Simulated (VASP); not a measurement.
Crystal: MnI3.

```
CELL_PARAMETERS angstrom
5.74930 0.00000 0.00000
0.00000 5.74930 0.00000
0.00000 0.00000 5.74930
ATOMIC_POSITIONS crystal
Mn 0.00000 0.00000 0.00000
I 0.50000 0.00000 0.00000
I 0.00000 0.00000 0.50000
I 0.00000 0.50000 0.00000
```

Base run:

```yaml
Program: VASP 6.6.1
Functional: PBE
Potentials_or_basis: VASP PAW PBE potentials, release 64 (Mn_pv, I)
Cutoff: 500 eV
k_mesh: 4 × 4 × 4
Occupations: gaussian, width 0.05 eV
Spin: collinear spin, ferromagnetic start
Starting_moments: "[5.04, 0.0, 0.0, 0.0] μB"
Hubbard_terms: Mn d U = 3.9 eV
```

Its results: pressure -0.1 GPa; net moment 4.38 μB per cell; site moments Mn +4.53; I -0.10 μB.

Problem. The run is repeated on the same cell with these changes: cutoff from 500 eV to 520 eV; k mesh from 4 × 4 × 4 to 6 × 6 × 6. What comes out?

Solution. Pressure -0.2 GPa; net moment 4.20 μB per cell; site moments Mn +4.53; I -0.14 μB.

Cost: of two timed runs behind this (PBE+U single point; inputs of 4 atoms), the shorter needed 2.6 min of wall time and the longer 2.9 min, on one MPI rank of Intel Xeon 6975P-C (Granite Rapids) or Intel Xeon 8259CL. The hosts were shared, so the times are rough.
